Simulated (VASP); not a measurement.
# SrTiO3 (Pm-3m) in VASP: single point with PBEsol

Aim: the single point of SrTiO3 with PBEsol.

All numbers are computed with VASP 6.6.1; they aren't measurements. Logs are shortened: lines on timing, memory, paths and dates and some standing lists are left out, and cuts for length are marked.

## (1) The cell of the first run

The structure is cubic, space group Pm-3m (No. 221). Conventional cell: a = 3.891 Å, b = 3.891 Å, c = 3.891 Å, α = 90.00°, β = 90.00°, γ = 90.00°. Within 3.6 Å of Sr (site symmetry m-3m) lie 12 O at 2.75 Å and 8 Ti at 3.37 Å. O (site symmetry 4/mmm) has 2 Ti at 1.95 Å within 2.6 Å. Within 2.6 Å of Ti (site symmetry m-3m) lie 6 O at 1.95 Å.

## (2) Single point, PBEsol

The input, INCAR:

```
ALGO = Normal
EDIFF = 1E-6
ENCUT = 600
GGA = PS
GGA_COMPAT = F
ISIF = 2
ISMEAR = 0
LASPH = T
LCHARG = F
LREAL = F
LWAVE = F
NBANDS = 28
NELM = 120
PREC = Accurate
SIGMA = 0.1
```

The input, KPOINTS:

```
k-points
0
Gamma
  6 6 6
```

The input, POSCAR:

```
SrTiO3
1.0
    3.8914158867      0.0000000000      0.0000000000
    0.0000000000      3.8914158867      0.0000000000
    0.0000000000      0.0000000000      3.8914158867
Sr O Ti
1 3 1
Direct
    0.0000000000      0.0000000000      0.0000000000
    0.5000000000      0.5000000000      0.0000000000
    0.0000000000      0.5000000000      0.5000000000
    0.5000000000      0.0000000000      0.5000000000
    0.5000000000      0.5000000000      0.5000000000
```

Potentials or basis: VASP PAW PBE potentials, release 64 (Sr_sv, O, Ti_sv).

Run with:

```bash
> cat potpaw_PBE.64/Sr_sv/POTCAR potpaw_PBE.64/O/POTCAR potpaw_PBE.64/Ti_sv/POTCAR > POTCAR
> mpirun -np 1 vasp_std > vasp.out
```

OUTCAR:

```text
EDIFF = 1E-6
   ENCUT = 600
   GGA = PS
   ISIF = 2
   ISMEAR = 0
   LASPH = T
   LREAL = F
   NELM = 120
   PREC = Accurate

 ion  position               nearest neighbor table
   1  0.000  0.000  0.000-   2 2.75   3 2.75   4 2.75   3 2.75   4 2.75   2 2.75   3 2.75   3 2.75
                             2 2.75   4 2.75   4 2.75   2 2.75   5 3.37   5 3.37   5 3.37   5 3.37
   2  0.500  0.500  0.000-   5 1.95   5 1.95   1 2.75   1 2.75   1 2.75   1 2.75
   3  0.000  0.500  0.500-   5 1.95   5 1.95   1 2.75   1 2.75   1 2.75   1 2.75
   4  0.500  0.000  0.500-   5 1.95   5 1.95   1 2.75   1 2.75   1 2.75   1 2.75
   5  0.500  0.500  0.500-   2 1.95   3 1.95   4 1.95   2 1.95   4 1.95   3 1.95   1 3.37   1 3.37
                             1 3.37   1 3.37   1 3.37   1 3.37   1 3.37   1 3.37

  LATTYP: Found a simple cubic cell.
 ALAT       =     3.8914158867

  Lattice vectors:

 A1 = (   3.8914158867,   0.0000000000,   0.0000000000)
 A2 = (   0.0000000000,   3.8914158867,   0.0000000000)
 A3 = (   0.0000000000,   0.0000000000,   3.8914158867)

Analysis of symmetry for initial positions (statically):
=====================================================================
 Subroutine PRICEL returns:
 Original cell was already a primitive cell.

 Routine SETGRP: Setting up the symmetry group for a
 simple cubic supercell.

 Subroutine GETGRP returns: Found 48 space group operations
 (whereof 48 operations were pure point group operations)
 out of a pool of 48 trial point group operations.

The static configuration has the point symmetry O_h .

Analysis of symmetry for dynamics (positions and initial velocities):
=====================================================================
 Subroutine PRICEL returns:
 Original cell was already a primitive cell.

 Routine SETGRP: Setting up the symmetry group for a
 simple cubic supercell.

 Subroutine GETGRP returns: Found 48 space group operations
 (whereof 48 operations were pure point group operations)
 out of a pool of 48 trial point group operations.

The dynamic configuration has the point symmetry O_h .

 Subroutine INISYM returns: Found 48 space group operations
 (whereof 48 operations are pure point group operations),
 and found     1 'primitive' translations

----------------------------------------------------------------------------------------

                                     Primitive cell

  volume of cell :      58.9282

  direct lattice vectors                    reciprocal lattice vectors
     3.891415887  0.000000000  0.000000000     0.256975874  0.000000000  0.000000000
     0.000000000  3.891415887  0.000000000     0.000000000  0.256975874  0.000000000
     0.000000000  0.000000000  3.891415887     0.000000000  0.000000000  0.256975874

  length of vectors
     3.891415887  3.891415887  3.891415887     0.256975874  0.256975874  0.256975874

  position of ions in fractional coordinates (direct lattice)
     0.000000000  0.000000000  0.000000000
     0.500000000  0.500000000  0.000000000
     0.000000000  0.500000000  0.500000000
     0.500000000  0.000000000  0.500000000
     0.500000000  0.500000000  0.500000000

  ion indices of the primitive-cell ions
   primitive index   ion index
                 1           1
                 2           2
                 3           3
                 4           4
                 5           5

----------------------------------------------------------------------------------------

 KPOINTS: k-points

Automatic generation of k-mesh.
 Grid dimensions read from file:
 generate k-points for:    6    6    6

 Generating k-lattice:

  Cartesian coordinates                     Fractional coordinates (reciprocal lattice)
     0.042829312  0.000000000  0.000000000     0.166666667  0.000000000  0.000000000
     0.000000000  0.042829312  0.000000000     0.000000000  0.166666667  0.000000000
     0.000000000  0.000000000  0.042829312     0.000000000  0.000000000  0.166666667

  Length of vectors
     0.042829312  0.042829312  0.042829312

  Shift w.r.t. Gamma in fractional coordinates (k-lattice)
     0.000000000  0.000000000  0.000000000

 Subroutine IBZKPT returns following result:
 ===========================================

 Found     20 irreducible k-points:

 Following reciprocal coordinates:
            Coordinates               Weight
  0.000000  0.000000  0.000000      1.000000
  0.166667  0.000000  0.000000      6.000000
  0.333333  0.000000  0.000000      6.000000
  0.500000  0.000000  0.000000      3.000000
  0.166667  0.166667  0.000000     12.000000
  0.333333  0.166667  0.000000     24.000000
[... 12 lines left out ...]
  0.500000  0.500000  0.333333      6.000000
  0.500000  0.500000  0.500000      1.000000
   k-points           NKPTS =     20   k-points in BZ     NKDIM =     20   number of bands    NBANDS=     28
   number of dos      NEDOS =    301   number of ions     NIONS =      5
   total plane-waves  NPLWV =  32768
   dimension x,y,z NGX =    32 NGY =   32 NGZ =   32
   dimension x,y,z NGXF=    64 NGYF=   64 NGZF=   64
   ions per type =               1   3   1
   NGX,Y,Z   is equivalent  to a cutoff of  13.67, 13.67, 13.67 a.u.
   NGXF,Y,Z  is equivalent  to a cutoff of  27.34, 27.34, 27.34 a.u.
 SYSTEM =  unknown system
   PREC   = accura    normal or accurate (medium, high low for compatibility)
   ISTART =      0    job   : 0-new  1-cont  2-samecut
   ICHARG =      2    charge: 1-file 2-atom 10-const
   ISPIN  =      1    spin polarized calculation?
   LNONCOLLINEAR =      F non collinear calculations
   LSORBIT =      F    spin-orbit coupling
   LASPH  =      T    aspherical Exc in radial PAW
   ENCUT  =  600.0 eV  44.10 Ry    6.64 a.u.   7.77  7.77  7.77*2*pi/ulx,y,z
   NELM   =    120;   NELMIN=  2; NELMDL= -5     # of ELM steps
   EDIFF  = 0.1E-05   stopping-criterion for ELM
   LREAL  =      F    real-space projection
   EDIFFG = 0.1E-04   stopping-criterion for IOM
   NSW    =      0    number of steps for IOM
   IBRION =     -1    ionic relax: 0-MD 1-quasi-New 2-CG
   NFREE  =      0    steps in history (QN), initial steepest desc. (CG)
   ISIF   =      2    stress and relaxation
   ISYM   =      2    0-nonsym 1-usesym 2-fastsym
   POTIM  = 0.5000    time-step for ionic-motion
   TEBEG  =    0.0;   TEEND  =   0.0 temperature during run
   PSTRESS=    0.0 pullay stress
   NELECT =      40.0000    total number of electrons
   NUPDOWN=      -1.0000    fix difference up-down
   EMIN   =  10.00;   EMAX   =-10.00  energy-range for DOS
   EFERMI =   0.00;   METHOD = LEGACY
   ISMEAR =     0;   SIGMA  =   0.10  broadening in eV -4-tet -1-fermi 0-gaus
   EFERMI_NEDOS =   21; number of points for ismear=-14 and -15
   IALGO  =     38    algorithm
   IMIX   =      4    mixing-type and parameters
     AMIX     =   0.40;   BMIX     =  1.00
     AMIX_MAG =   1.60;   BMIX_MAG =  1.00
  volume/ion in A,a.u.               =      11.79        79.53
  Fermi-wavevector in a.u.,A,eV,Ry     =   1.438756  2.718855 28.164320  2.070019
  Thomas-Fermi vector in A             =   2.557688
   LORBIT       =      0    0 simple, 1 ext, 2 COOP (PROOUT), +10 PAW based schemes
   GGA     = PS    functional components
   LHFCALC =     F    Hartree Fock is set to
   AEXX    =    0.0000 exact exchange contribution
   IVDW    =     0    specifies the selected vdW correction
   LEPSILON=     F    determine dielectric tensor
   LRPA    =     F    only Hartree local field effects (RPA)
 non-spin polarized calculation
 Gauss-broadening in eV      SIGMA  =   0.10
  energy-cutoff  :      600.00
  volume of cell :       58.93
 maximum number of plane-waves:      1984
 NGX is ok and might be reduce to    32
   NGX = 15   NGY = 15   NGZ = 15

 number of electron      39.9999983 magnetization

 Free energy of the ion-electron system (eV)
  ---------------------------------------------------
  ext. energy  EPLUGINS =         0.00000000
  ---------------------------------------------------
  free energy    TOTEN  =       -42.02102761 eV

  energy without entropy =      -42.02102761  energy(sigma->0) =      -42.02102761

 E-fermi :   4.7250     XC(G=0): -11.5953

 val. band max:        4.1105163856   @ k =   0.5000   0.5000   0.5000
 cond. band min:       5.9296058577   @ k =   0.0000   0.0000   0.0000
 fundamental gap:      1.8190894721
 Fermi energy:         4.7249657607

 k-point     1 :       0.0000    0.0000    0.0000
  band No.  band energies     occupation
      1     -52.0480      2.00000
      2     -28.5026      2.00000
      3     -28.4175      2.00000
      4     -28.4175      2.00000
      5     -28.4175      2.00000
      6     -13.2876      2.00000
[... 20 lines left out ...]
     27       9.3997      0.00000
     28      10.2228      0.00000

 k-point     2 :       0.1667    0.0000    0.0000
  band No.  band energies     occupation
      1     -52.0476      2.00000
      2     -28.5347      2.00000
      3     -28.4167      2.00000
      4     -28.4167      2.00000
      5     -28.3981      2.00000
      6     -13.3076      2.00000
[... 20 lines left out ...]
     27       9.8885      0.00000
     28      10.8855      0.00000

 k-point     3 :       0.3333    0.0000    0.0000
  band No.  band energies     occupation
      1     -52.0468      2.00000
      2     -28.5851      2.00000
      3     -28.4151      2.00000
      4     -28.4151      2.00000
      5     -28.3727      2.00000
      6     -13.4384      2.00000
[... 20 lines left out ...]
     27      10.9047      0.00000
     28      12.2118      0.00000

 k-point     4 :       0.5000    0.0000    0.0000
  band No.  band energies     occupation
      1     -52.0464      2.00000
      2     -28.6077      2.00000
      3     -28.4143      2.00000
      4     -28.4143      2.00000
      5     -28.3624      2.00000
      6     -13.5240      2.00000
[... 20 lines left out ...]
     27      11.4925      0.00000
     28      12.1116      0.00000

 k-point     5 :       0.1667    0.1667    0.0000
  band No.  band energies     occupation
      1     -52.0472      2.00000
      2     -28.5430      2.00000
      3     -28.4362      2.00000
      4     -28.4159      2.00000
      5     -28.3827      2.00000
      6     -13.2726      2.00000
[... 20 lines left out ...]
     27      10.3216      0.00000
     28      11.2918      0.00000

 k-point     6 :       0.3333    0.1667    0.0000
  band No.  band energies     occupation
      1     -52.0464      2.00000
      2     -28.5715      2.00000
      3     -28.4394      2.00000
      4     -28.4143      2.00000
      5     -28.3755      2.00000
      6     -13.3096      2.00000
[... 339 lines left out ...]
      5     -28.4138      2.00000
      6     -12.6148      2.00000
[... 20 lines left out ...]
     27      12.0428      0.00000
     28      12.0428      0.00000

 k-point    18 :       0.5000    0.3333    0.3333
  band No.  band energies     occupation
      1     -52.0439      2.00000
      2     -28.5055      2.00000
      3     -28.4700      2.00000
      4     -28.4695      2.00000
      5     -28.4301      2.00000
      6     -12.4465      2.00000
[... 20 lines left out ...]
     27      12.0058      0.00000
     28      12.3708      0.00000

 k-point    19 :       0.5000    0.5000    0.3333
  band No.  band energies     occupation
      1     -52.0435      2.00000
      2     -28.4888      2.00000
      3     -28.4888      2.00000
      4     -28.4688      2.00000
      5     -28.4410      2.00000
      6     -12.0860      2.00000
[... 20 lines left out ...]
     27      12.0866      0.00000
     28      12.6567      0.00000

 k-point    20 :       0.5000    0.5000    0.5000
  band No.  band energies     occupation
      1     -52.0430      2.00000
      2     -28.4878      2.00000
      3     -28.4878      2.00000
      4     -28.4878      2.00000
      5     -28.4359      2.00000
      6     -11.8890      2.00000
[... 20 lines left out ...]
     27      12.6568      0.00000
     28      12.6568      0.00000

------------------------ aborting loop because EDIFF is reached ----------------------------------------

  FORCE on cell =-STRESS in cart. coord.  units (eV):
  Direction    XX          YY          ZZ          XY          YZ          ZX
  --------------------------------------------------------------------------------------
  -------------------------------------------------------------------------------------
  Total        0.1704698      0.1704698      0.1704698      0.0000000      0.0000000     -0.0000000
  in kB        4.6348444      4.6348444      4.6348444      0.0000000      0.0000000     -0.0000000
  external PRESSURE =       4.6348444 kB  Pullay stress =       0.0000000 kB

 VOLUME and BASIS-vectors are now :
 -----------------------------------------------------------------------------
  energy-cutoff  :      600.00
  volume of cell :       58.93
      direct lattice vectors                 reciprocal lattice vectors
     3.891415887  0.000000000  0.000000000     0.256975874  0.000000000  0.000000000
     0.000000000  3.891415887  0.000000000     0.000000000  0.256975874  0.000000000
     0.000000000  0.000000000  3.891415887     0.000000000  0.000000000  0.256975874

 POSITION                                       TOTAL-FORCE (eV/Angst)
 -----------------------------------------------------------------------------------
      0.00000      0.00000      0.00000         0.000000      0.000000      0.000000
      1.94571      1.94571      0.00000         0.000000      0.000000      0.000000
      0.00000      1.94571      1.94571         0.000000      0.000000      0.000000
      1.94571      0.00000      1.94571         0.000000      0.000000      0.000000
      1.94571      1.94571      1.94571         0.000000      0.000000      0.000000
 -----------------------------------------------------------------------------------
    total drift:                                0.000000     -0.000000     -0.000000

  FREE ENERGIE OF THE ION-ELECTRON SYSTEM (eV)
  ---------------------------------------------------
  free  energy   TOTEN  =       -42.0210276055 eV

  energy  without entropy=      -42.0210276055  energy(sigma->0) =      -42.02102761
```

Wall time 41 s (1 thread of Intel Xeon 8481C, shared host); peak memory 0.2 GiB.

What came out:

```yaml
Free_energy: -42.0210 eV
Pressure: 0.5 GPa
Band_gap_on_the_k_mesh: 1.82 eV (least direct gap 2.17 eV)
```

Caveat: the PAW data sets were made with another functional, which shifts forces and pressure a little. A k mesh can miss the band edges.
